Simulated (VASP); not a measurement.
# Au (a cell with a defect): single point with PBEsol

The system is Au (a cell with a defect).

```xyz
26
Lattice="-6.1256 6.1256 0.0000 -6.1256 0.0000 6.1256 0.0000 6.1256 6.1256" Properties=species:S:1:pos:R:3 pbc="T T T"
Au   -2.0047    2.0047    0.0000
Au   -2.0047    0.0000    2.0047
Au    0.0000    2.0047    2.0047
Au   -4.1209    4.1209    0.0000
Au   -4.0814    2.0443    2.0443
Au   -2.0443    4.0814    2.0443
Au   -4.1209    0.0000    4.1209
Au   -2.0443    2.0443    4.0814
Au    0.0000    4.1209    4.1209
Au   -6.1256    4.1209    2.0047
Au   -4.1209    6.1256    2.0047
Au   -6.1256    2.0047    4.1209
Au   -4.0814    4.0814    4.0814
Au   -2.0047    6.1256    4.1209
Au   -4.1209    2.0047    6.1256
Au   -2.0047    4.1209    6.1256
Au   -8.1699    4.0814    4.0814
Au   -6.1256    6.1256    4.0744
Au   -4.0814    8.1699    4.0814
Au   -6.1256    4.0744    6.1256
Au   -4.0744    6.1256    6.1256
Au   -4.0814    4.0814    8.1699
Au   -8.1768    6.1256    6.1256
Au   -6.1256    8.1768    6.1256
Au   -6.1256    6.1256    8.1768
Au   -8.1699    8.1699    8.1699
```

This cell differs from its parent crystal: atoms taken out, then relaxed in part.

```yaml
Program: VASP 6.6.1
Task: single point
Functional: PBEsol
Potentials_or_basis: VASP PAW PBE potentials, release 64 (Au)
Cutoff: 520 eV
k_mesh: 4 × 4 × 4
Occupations: gaussian, width 0.1 eV
Spin: no spin polarisation
Dipole_correction: no
Further_INCAR_settings: LREAL = Auto; ALGO = Normal; EDIFF = 1e-06; NBANDS = 162
```

- Pressure: -2.8 GPa
- Largest force: 0.009 eV/Å
- Band gap on the k mesh: zero (bands 143 and 144 overlap by 2.32 eV)

Forces in eV/Å, atoms in the order of the input:
```
Au   0.006 -0.006  0.000
Au   0.006  0.000 -0.006
Au   0.000 -0.006 -0.006
Au  -0.006  0.006  0.000
Au   0.004  0.004  0.004
Au  -0.004 -0.004  0.004
Au  -0.006  0.000  0.006
Au  -0.004  0.004 -0.004
Au   0.000  0.006  0.006
Au   0.000  0.006 -0.006
Au  -0.006  0.000 -0.006
Au   0.000 -0.006  0.006
Au   0.004 -0.004 -0.004
Au   0.006  0.000  0.006
Au  -0.006 -0.006  0.000
Au   0.006  0.006  0.000
Au  -0.004 -0.004 -0.004
Au   0.000  0.000 -0.003
Au   0.004  0.004 -0.004
Au   0.000 -0.003  0.000
Au   0.003  0.000  0.000
Au   0.004 -0.004  0.004
Au  -0.003  0.000  0.000
Au   0.000  0.003  0.000
Au   0.000  0.000  0.003
Au  -0.004  0.004  0.004
```

Levels at points of the mesh, in eV from the Fermi level:
| k point | band 140 | band 141 | band 142 | band 143 | band 144 | band 145 | band 146 | band 147 | band 148 | band 149 |
| --- | --- | --- | --- | --- | --- | --- | --- | --- | --- | --- |
| (0.00, 0.00, 0.00) | -2.24 | -2.15 | -2.15 | -2.15 | -2.11 | -2.10 | 2.25 | 2.25 | 2.25 | 2.54 |
| (0.50, 0.00, 0.00) | -0.38 | -0.38 | -0.15 | -0.12 | -0.12 | -0.06 | 1.17 | 1.17 | 1.26 | 1.38 |
| (0.50, 0.50, 0.00) | 0.02 | 0.10 | 0.11 | 0.11 | 0.26 | 0.67 | 0.67 | 0.75 | 0.76 | 0.85 |

Wall time 30 min on 1 thread of Intel(R) Xeon(R) Platinum 8259CL CPU @ 2.50GHz (Skylake/Cascade Lake), with other jobs on the host, peak memory 0.76 GiB.

Caveat: the cell differs from its parent crystal (atoms taken out, then relaxed in part); the PAW data sets were made with another functional, which shifts forces and pressure a little; spin-orbit coupling is left out, which moves the levels of the heavy elements.
